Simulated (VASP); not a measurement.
# CoO (Pm-3m) in VASP: a series of runs

CoO is run at these levels: r2SCAN+U; tasks: single point.

Program: VASP 6.6.1. These are calculated values, not measurements. Logs are shortened: lines on timing, memory, paths and dates and some standing lists are left out, and cuts for length are marked.

## 1. The cell of the first run

The structure is cubic, space group Pm-3m (No. 221). Conventional cell: a = 2.443 Å, b = 2.443 Å, c = 2.443 Å, α = 90.00°, β = 90.00°, γ = 90.00°. Within 2.8 Å of Co (site symmetry m-3m) lie 8 O at 2.12 Å and 6 Co at 2.44 Å. O (site symmetry m-3m) has 8 Co at 2.12 Å and 6 O at 2.44 Å within 2.8 Å.

## 2. Single point, r2SCAN+U

The input, POSCAR:

```
CoO
1.0
    2.4428144089      0.0000000000      0.0000000000
    0.0000000000      2.4428144089      0.0000000000
    0.0000000000      0.0000000000      2.4428144089
Co O
1 1
Direct
    0.0000000000      0.0000000000      0.0000000000
    0.5000000000      0.5000000000      0.5000000000
```

The input, INCAR.step1:

```
ALGO = Normal ; EDIFF = 1E-4
ENCUT = 520 ; GGA = PE
ISMEAR = 0 ; LASPH = T
LCHARG = F ; LDAU = T
LDAUJ = 0 0 ; LDAUL = 2 -1
LDAUTYPE = 2 ; LDAUU = 3.32 0
LMAXMIX = 4 ; LREAL = F
LWAVE = T ; NBANDS = 14
NELM = 150 ; PREC = Accurate
SIGMA = 0.02
```

The input, INCAR.step2:

```
ALGO = Normal ; EDIFF = 1E-6
ENCUT = 520 ; ISIF = 2
ISMEAR = 0 ; ISTART = 1
LASPH = T ; LCHARG = F
LDAU = T ; LDAUJ = 0 0
LDAUL = 2 -1 ; LDAUPRINT = 1
LDAUTYPE = 2 ; LDAUU = 3.32 0
LMAXMIX = 4 ; LMIXTAU = T
LREAL = F ; LWAVE = F
METAGGA = R2SCAN ; NBANDS = 14
NELM = 150 ; PREC = Accurate
SIGMA = 0.02
```

The input, KPOINTS:

```
k-points
0
Gamma
  10 10 10
```

Potentials or basis: VASP PAW PBE potentials, release 64 (Co, O).

The run is started by

```sh
$ cat potpaw_PBE.64/Co/POTCAR potpaw_PBE.64/O/POTCAR > POTCAR
$ cp INCAR.step1 INCAR
$ mpirun -np 1 vasp_std > vasp.out
$ cp INCAR.step2 INCAR
$ mpirun -np 1 vasp_std > vasp.out
```

OUTCAR:

```text
EDIFF = 1E-6
   ENCUT = 520
   ISIF = 2
   ISMEAR = 0
   ISTART = 1
   LASPH = T
   LREAL = F
   METAGGA = R2SCAN
   NELM = 150
   PREC = Accurate

 ion  position               nearest neighbor table
   1  0.000  0.000  0.000-   2 2.12   2 2.12   2 2.12   2 2.12   2 2.12   2 2.12   2 2.12   2 2.12

   2  0.500  0.500  0.500-   1 2.12   1 2.12   1 2.12   1 2.12   1 2.12   1 2.12   1 2.12   1 2.12

  LATTYP: Found a simple cubic cell.
 ALAT       =     2.4428144089

  Lattice vectors:

 A1 = (   2.4428144089,   0.0000000000,   0.0000000000)
 A2 = (   0.0000000000,   2.4428144089,   0.0000000000)
 A3 = (   0.0000000000,   0.0000000000,   2.4428144089)

Analysis of symmetry for initial positions (statically):
=====================================================================
 Subroutine PRICEL returns:
 Original cell was already a primitive cell.

 Routine SETGRP: Setting up the symmetry group for a
 simple cubic supercell.

 Subroutine GETGRP returns: Found 48 space group operations
 (whereof 48 operations were pure point group operations)
 out of a pool of 48 trial point group operations.

The static configuration has the point symmetry O_h .

Analysis of symmetry for dynamics (positions and initial velocities):
=====================================================================
 Subroutine PRICEL returns:
 Original cell was already a primitive cell.

 Routine SETGRP: Setting up the symmetry group for a
 simple cubic supercell.

 Subroutine GETGRP returns: Found 48 space group operations
 (whereof 48 operations were pure point group operations)
 out of a pool of 48 trial point group operations.

The dynamic configuration has the point symmetry O_h .

 Subroutine INISYM returns: Found 48 space group operations
 (whereof 48 operations are pure point group operations),
 and found     1 'primitive' translations

----------------------------------------------------------------------------------------

                                     Primitive cell

  volume of cell :      14.5771

  direct lattice vectors                    reciprocal lattice vectors
     2.442814409  0.000000000  0.000000000     0.409363886  0.000000000  0.000000000
     0.000000000  2.442814409  0.000000000     0.000000000  0.409363886  0.000000000
     0.000000000  0.000000000  2.442814409     0.000000000  0.000000000  0.409363886

  length of vectors
     2.442814409  2.442814409  2.442814409     0.409363886  0.409363886  0.409363886

  position of ions in fractional coordinates (direct lattice)
     0.000000000  0.000000000  0.000000000
     0.500000000  0.500000000  0.500000000

  ion indices of the primitive-cell ions
   primitive index   ion index
                 1           1
                 2           2

----------------------------------------------------------------------------------------

 KPOINTS: k-points

Automatic generation of k-mesh.
 Grid dimensions read from file:
 generate k-points for:   10   10   10

 Generating k-lattice:

  Cartesian coordinates                     Fractional coordinates (reciprocal lattice)
     0.040936389  0.000000000  0.000000000     0.100000000  0.000000000  0.000000000
     0.000000000  0.040936389  0.000000000     0.000000000  0.100000000  0.000000000
     0.000000000  0.000000000  0.040936389     0.000000000  0.000000000  0.100000000

  Length of vectors
     0.040936389  0.040936389  0.040936389

  Shift w.r.t. Gamma in fractional coordinates (k-lattice)
     0.000000000  0.000000000  0.000000000

 Subroutine IBZKPT returns following result:
 ===========================================

 Found     56 irreducible k-points:

 Following reciprocal coordinates:
            Coordinates               Weight
  0.000000  0.000000  0.000000      1.000000
  0.100000  0.000000  0.000000      6.000000
  0.200000  0.000000  0.000000      6.000000
  0.300000  0.000000  0.000000      6.000000
  0.400000  0.000000  0.000000      6.000000
  0.500000  0.000000  0.000000      3.000000
[... 16 lines left out ...]
  0.200000  0.100000  0.100000     24.000000
  0.300000  0.100000  0.100000     24.000000
 [... further k-points ...]
   k-points           NKPTS =     56   k-points in BZ     NKDIM =     56   number of bands    NBANDS=     14
   number of dos      NEDOS =    301   number of ions     NIONS =      2
   total plane-waves  NPLWV =   5832
   dimension x,y,z NGX =    18 NGY =   18 NGZ =   18
   dimension x,y,z NGXF=    36 NGYF=   36 NGZF=   36
   ions per type =               1   1
   NGX,Y,Z   is equivalent  to a cutoff of  12.25, 12.25, 12.25 a.u.
   NGXF,Y,Z  is equivalent  to a cutoff of  24.50, 24.50, 24.50 a.u.
 SYSTEM =  unknown system
   PREC   = accura    normal or accurate (medium, high low for compatibility)
   ISTART =      1    job   : 0-new  1-cont  2-samecut
   ICHARG =      0    charge: 1-file 2-atom 10-const
   ISPIN  =      1    spin polarized calculation?
   LNONCOLLINEAR =      F non collinear calculations
   LSORBIT =      F    spin-orbit coupling
   LASPH  =      T    aspherical Exc in radial PAW
   ENCUT  =  520.0 eV  38.22 Ry    6.18 a.u.   4.54  4.54  4.54*2*pi/ulx,y,z
   NELM   =    150;   NELMIN=  2; NELMDL=  0     # of ELM steps
   EDIFF  = 0.1E-05   stopping-criterion for ELM
   LREAL  =      F    real-space projection
   EDIFFG = 0.1E-04   stopping-criterion for IOM
   NSW    =      0    number of steps for IOM
   IBRION =     -1    ionic relax: 0-MD 1-quasi-New 2-CG
   NFREE  =      0    steps in history (QN), initial steepest desc. (CG)
   ISIF   =      2    stress and relaxation
   ISYM   =      2    0-nonsym 1-usesym 2-fastsym
   POTIM  = 0.5000    time-step for ionic-motion
   TEBEG  =    0.0;   TEEND  =   0.0 temperature during run
   PSTRESS=    0.0 pullay stress
   NELECT =      15.0000    total number of electrons
   NUPDOWN=      -1.0000    fix difference up-down
   EMIN   =  10.00;   EMAX   =-10.00  energy-range for DOS
   EFERMI =   0.00;   METHOD = LEGACY
   ISMEAR =     0;   SIGMA  =   0.02  broadening in eV -4-tet -1-fermi 0-gaus
   EFERMI_NEDOS =   21; number of points for ismear=-14 and -15
   IALGO  =     38    algorithm
   IMIX   =      4    mixing-type and parameters
     AMIX     =   0.40;   BMIX     =  1.00
     AMIX_MAG =   1.60;   BMIX_MAG =  1.00
  volume/ion in A,a.u.               =       7.29        49.19
  Fermi-wavevector in a.u.,A,eV,Ry     =   1.652779  3.123299 37.166740  2.731678
  Thomas-Fermi vector in A             =   2.741330
   LORBIT       =      0    0 simple, 1 ext, 2 COOP (PROOUT), +10 PAW based schemes
 LDA+U is selected, type is set to LDAUTYPE =  2
   angular momentum for each species LDAUL =     2   -1
   U (eV)           for each species LDAUU =   3.3  0.0
   J (eV)           for each species LDAUJ =   0.0  0.0
   METAGGA = R2SCAN    functional components
   LHFCALC =     F    Hartree Fock is set to
   AEXX    =    0.0000 exact exchange contribution
   IVDW    =     0    specifies the selected vdW correction
   LEPSILON=     F    determine dielectric tensor
   LRPA    =     F    only Hartree local field effects (RPA)
 non-spin polarized calculation
 Gauss-broadening in eV      SIGMA  =   0.02
  energy-cutoff  :      520.00
  volume of cell :       14.58
 maximum number of plane-waves:       405
   NGX =  9   NGY =  9   NGZ =  9

atom =   1  type =  1  l = 2

 onsite density matrix

spin component  1

  0.6388  0.0000  0.0000  0.0000 -0.0000
  0.0000  0.6388  0.0000  0.0000  0.0000
  0.0000  0.0000  0.9468  0.0000  0.0000
  0.0000  0.0000  0.0000  0.6388 -0.0000
 -0.0000  0.0000  0.0000 -0.0000  0.9468

spin component  2

  0.6388  0.0000  0.0000  0.0000 -0.0000
  0.0000  0.6388  0.0000  0.0000  0.0000
  0.0000  0.0000  0.9468  0.0000  0.0000
  0.0000  0.0000  0.0000  0.6388 -0.0000
 -0.0000  0.0000  0.0000 -0.0000  0.9468

 occupancies and eigenvectors

  o =  0.6388  v =  1.0000  0.0000  0.0000  0.0000  0.0000  0.0000  0.0000  0.0000  0.0000  0.0000      0.0000  0.0000  0.0000  0.0000  0.0000  0.0000  0.0000  0.0000  0.0000  0.0000
  o =  0.6388  v =  0.0000  0.0000  0.0000  0.0000  0.0000  1.0000  0.0000  0.0000  0.0000  0.0000      0.0000  0.0000  0.0000  0.0000  0.0000  0.0000  0.0000  0.0000  0.0000  0.0000
  o =  0.6388  v =  0.0000  0.0081 -0.0000 -1.0000 -0.0000  0.0000  0.0000  0.0000  0.0000  0.0000      0.0000  0.0000  0.0000  0.0000  0.0000  0.0000  0.0000  0.0000  0.0000  0.0000
  o =  0.6388  v =  0.0000  0.0000  0.0000  0.0000  0.0000  0.0000  0.0081 -0.0000 -1.0000 -0.0000      0.0000  0.0000  0.0000  0.0000  0.0000  0.0000  0.0000  0.0000  0.0000  0.0000
  o =  0.6388  v =  0.0000 -1.0000 -0.0000 -0.0081 -0.0000  0.0000  0.0000  0.0000  0.0000  0.0000      0.0000  0.0000  0.0000  0.0000  0.0000  0.0000  0.0000  0.0000  0.0000  0.0000
  o =  0.6388  v =  0.0000  0.0000  0.0000  0.0000  0.0000  0.0000 -1.0000 -0.0000 -0.0081 -0.0000      0.0000  0.0000  0.0000  0.0000  0.0000  0.0000  0.0000  0.0000  0.0000  0.0000
  o =  0.9468  v =  0.0000  0.0000  0.0000  0.0000  0.0000  0.0000  0.0000  0.9949  0.0000 -0.1012      0.0000  0.0000  0.0000  0.0000  0.0000  0.0000  0.0000  0.0000  0.0000  0.0000
  o =  0.9468  v =  0.0000  0.0000  0.9949  0.0000 -0.1012  0.0000  0.0000  0.0000  0.0000  0.0000      0.0000  0.0000  0.0000  0.0000  0.0000  0.0000  0.0000  0.0000  0.0000  0.0000
  o =  0.9468  v =  0.0000  0.0000  0.0000  0.0000  0.0000  0.0000  0.0000 -0.1012  0.0000 -0.9949      0.0000  0.0000  0.0000  0.0000  0.0000  0.0000  0.0000  0.0000  0.0000  0.0000
  o =  0.9468  v =  0.0000  0.0000 -0.1012  0.0000 -0.9949  0.0000  0.0000  0.0000  0.0000  0.0000      0.0000  0.0000  0.0000  0.0000  0.0000  0.0000  0.0000  0.0000  0.0000  0.0000

 number of electron      14.9999998 magnetization

 Free energy of the ion-electron system (eV)
  ---------------------------------------------------
  ext. energy  EPLUGINS =         0.00000000
  ---------------------------------------------------
  free energy    TOTEN  =       -15.96984509 eV

  energy without entropy =      -15.96938558  energy(sigma->0) =      -15.96961534

 E-fermi :  11.4607     XC(G=0): -15.1335

 val. band max:       11.4511256668   @ k =   0.1000   0.1000   0.0000
 cond. band min:      11.4779183214   @ k =   0.4000   0.4000   0.2000
 fundamental gap:      0.0267926546
 Fermi energy:        11.4606917584

 k-point     1 :       0.0000    0.0000    0.0000
  band No.  band energies     occupation
      1     -12.1338      2.00000
      2       6.6157      2.00000
      3       6.6157      2.00000
      4       7.6199      2.00000
      5       7.6199      2.00000
      6       7.6199      2.00000
      7      11.2829      2.00000
      8      11.2829      2.00000
      9      11.2829      2.00000
     10      14.9880      0.00000
     11      28.7810      0.00000
     12      28.7810      0.00000
     13      36.9307      0.00000
     14      36.9307      0.00000

 k-point     2 :       0.1000    0.0000    0.0000
  band No.  band energies     occupation
      1     -11.9980      2.00000
      2       5.8525      2.00000
      3       6.6661      2.00000
      4       7.4808      2.00000
      5       7.4808      2.00000
      6       7.9015      2.00000
      7      11.2961      2.00000
      8      11.4506      1.52420
      9      11.4506      1.52325
     10      15.5653      0.00000
     11      28.5699      0.00000
     12      28.8280      0.00000
     13      36.5742      0.00000
     14      36.5742      0.00000

 k-point     3 :       0.2000    0.0000    0.0000
  band No.  band energies     occupation
      1     -11.6197      2.00000
      2       4.2200      2.00000
      3       6.8002      2.00000
      4       7.1556      2.00000
      5       7.1556      2.00000
      6       8.5877      2.00000
      7      11.3308      2.00000
      8      11.8591      0.00000
      9      11.8591      0.00000
     10      16.8134      0.00000
     11      27.6942      0.00000
     12      28.9682      0.00000
     13      35.5519      0.00000
     14      35.5519      0.00000
[... 324 lines left out ...]
 k-point    23 :       0.2000    0.1000    0.1000
  band No.  band energies     occupation
      1     -11.3850      2.00000
      2       4.4173      2.00000
      3       5.9708      2.00000
      4       6.3433      2.00000
      5       7.8501      2.00000
      6       8.8461      2.00000
      7      11.1661      2.00000
      8      11.7454      0.00000
      9      11.8473      0.00000
     10      17.7684      0.00000
     11      27.8376      0.00000
     12      28.8168      0.00000
     13      33.8970      0.00000
     14      35.2180      0.00000

 k-point    24 :       0.3000    0.1000    0.1000
  band No.  band energies     occupation
      1     -10.8994      2.00000
      2       2.7893      2.00000
      3       6.0074      2.00000
      4       6.5183      2.00000
      5       7.5758      2.00000
      6       9.5769      2.00000
      7      11.0931      2.00000
      8      11.8419      0.00000
      9      12.3498      0.00000
     10      18.9980      0.00000
     11      26.1135      0.00000
     12      29.1452      0.00000
     13      33.1439      0.00000
     14      33.6449      0.00000

 [... further k-points ...]
[... 5 lines left out ...]
  --------------------------------------------------------------------------------------
  -------------------------------------------------------------------------------------
  Total        2.7192447      2.7192447      2.7192447      0.0000000      0.0000000     -0.0000000
  in kB      298.8735285    298.8735285    298.8735285      0.0000000      0.0000000     -0.0000000
  external PRESSURE =     298.8735285 kB  Pullay stress =       0.0000000 kB

 VOLUME and BASIS-vectors are now :
 -----------------------------------------------------------------------------
  energy-cutoff  :      520.00
  volume of cell :       14.58
      direct lattice vectors                 reciprocal lattice vectors
     2.442814409  0.000000000  0.000000000     0.409363886  0.000000000  0.000000000
     0.000000000  2.442814409  0.000000000     0.000000000  0.409363886  0.000000000
     0.000000000  0.000000000  2.442814409     0.000000000  0.000000000  0.409363886

 POSITION                                       TOTAL-FORCE (eV/Angst)
 -----------------------------------------------------------------------------------
      0.00000      0.00000      0.00000         0.000000      0.000000      0.000000
      1.22141      1.22141      1.22141         0.000000      0.000000      0.000000
 -----------------------------------------------------------------------------------
    total drift:                                0.000000     -0.000000     -0.000000

  FREE ENERGIE OF THE ION-ELECTRON SYSTEM (eV)
  ---------------------------------------------------
  free  energy   TOTEN  =       -15.9698450894 eV

  energy  without entropy=      -15.9693855808  energy(sigma->0) =      -15.96961534
```

It took 22 s on 1 thread of AMD EPYC 9R45 (Zen 5), shared host; peak memory 0.1 GiB.

What came out:

```yaml
Free_energy: -15.9698 eV
Pressure: 29.9 GPa
```

Levels at points of the mesh, in eV from the Fermi level:
```csv
k point,band 5,band 6,band 7,band 8,band 9,band 10
"(0.00, 0.00, 0.00)",-3.84,-3.84,-0.18,-0.18,-0.18,3.53
"(0.50, 0.00, 0.00)",-4.29,-0.88,-0.04,1.37,1.37,9.07
"(0.50, 0.50, 0.00)",-2.74,-1.14,-1.14,-1.09,-0.65,8.39
"(0.50, 0.50, 0.50)",-0.59,-0.59,1.80,1.80,1.80,8.78
```

Eigenvalues of the final occupation matrices:
```
    site  spin  trace               eigenvalues
site 1 d     1   3.81  0.64 0.64 0.64 0.95 0.95
site 1 d     2   3.81  0.64 0.64 0.64 0.95 0.95
```

Caveat: the PAW data sets were made with another functional, which shifts forces and pressure a little; an odd number of electrons without spin polarisation forces a metal; a magnetic or distorted state may lie lower; the run has no spin polarisation; U without spin polarisation on a metal has little footing. Spin polarisation is off, so any magnetic state and its effect on volume and gap are missing.

[end of part 1 of 3]
